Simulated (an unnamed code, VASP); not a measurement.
## Two plane-wave programs on Al3SbP2

Contents of INCAR:

```
SYSTEM = Al3SbP2
PREC     = Accurate       ! precision mode
ENCUT    = 520            ! plane-wave cutoff, eV
EDIFF    = 1E-6           ! SCF threshold, eV
ISMEAR   = 0              ! smearing method
SIGMA    = 0.01           ! smearing width, eV
LREAL    = .FALSE.        ! projectors in reciprocal space
LASPH    = .TRUE.         ! aspherical terms in the spheres
NELM     = 80             ! most SCF steps
ALGO     = Normal         ! electronic algorithm
ISIF     = 2              ! what is computed and relaxed
LWAVE    = .FALSE.        ! write WAVECAR
LCHARG   = .FALSE.        ! write CHGCAR
GGA      = PE             ! functional
NBANDS   = 21             ! bands
```

Contents of KPOINTS:

```
Automatic mesh
0
G
  8 8 8
  0 0 0
```

POSCAR

```
Al3SbP2
1.0
   -2.0295706920      2.0295706920      8.6079218949
    2.0295706920     -2.0295706920      8.6079218949
    2.0295706920      2.0295706920     -8.6079218949
P Al Sb
2 3 1
Direct
    0.1734243655      0.1734243655      0.0000000000
    0.8265756345      0.8265756345      0.0000000000
    0.7500000000      0.2500000000      0.5000000000
    0.4035406610      0.9035406610      0.5000000000
    0.0964593390      0.5964593390      0.5000000000
    0.5000000000      0.5000000000      0.0000000000
```

Input for the unnamed code:

```yaml
crystal:
  lattice:
    - [-2.029570692, 2.029570692, 8.6079218949]
    - [2.029570692, -2.029570692, 8.6079218949]
    - [2.029570692, 2.029570692, -8.6079218949]
  atoms:
    - { symbol: P, position: [0.1734243655, 0.1734243655, 0.0] }
    - { symbol: Al, position: [0.75, 0.25, 0.5] }
    - { symbol: P, position: [0.8265756345, 0.8265756345, 0.0] }
    - { symbol: Al, position: [0.403540661, 0.903540661, 0.5] }
    - { symbol: Sb, position: [0.5, 0.5, 0.0] }
    - { symbol: Al, position: [0.096459339, 0.596459339, 0.5] }
kpoints:
  mp_grid: { grid: [8, 8, 8] }
hamiltonian:
  xc: pbe
scf:
  occupations: { method: fixed }
  n_extra_bands: 5
output:
  forces: true
  stress: true
  eigenvalues: true
```

Alike in both runs: task single point; functional PBE; k mesh 8 × 8 × 8; no spin polarisation.

|  | VASP | unnamed code |
| --- | --- | --- |
| version | VASP 6.6.1 | unnamed code |
| potentials or method | VASP PAW PBE potentials, release 64 (P, Al, Sb) | plane waves, PAW |
| plane-wave cutoff (eV) | 520 | 420 |
| occupations | gaussian, width 0.01 eV | fixed |
| valence electrons in the cell | 24 | 34 |

The unnamed code gave:

```
gap on the k mesh at the Fermi level (eV) : 1.07
pressure (GPa)                            : 0.0
rms of the force components (eV/Å)        : 0.001
```

**Question.** Estimate VASP's values.

**Answer.** gap on the k mesh at the Fermi level (eV): 1.06; pressure (GPa): 0.1; rms of the force components (eV/Å): 0.014.

VASP's potentials hold 24 valence electrons a cell and the unnamed code's 34, so a difference there can come from the potentials and not from the codes.

Spin-orbit coupling is off throughout.

Cost of the runs:

|  | unnamed code | VASP |
| --- | --- | --- |
| wall time | 11 s | not given |
| run on | 2 threads | 1 core |
| processor | Intel Xeon Platinum 8259CL (Skylake/Cascade Lake) | Intel Xeon 6975P-C (Granite Rapids) |
| launch command | `dft run input.yaml --threads 2 --pin off --max-ram 3686MiB --backend cpu --events-out ev --progress --plain --runs-dir out` | `mpirun -np 1 vasp_std > vasp.out` |

Each run was timed once on a host shared with other jobs, which can slow it. A time includes anything else that the run computed. The unnamed code was a development build. These times show the scale of the cost.
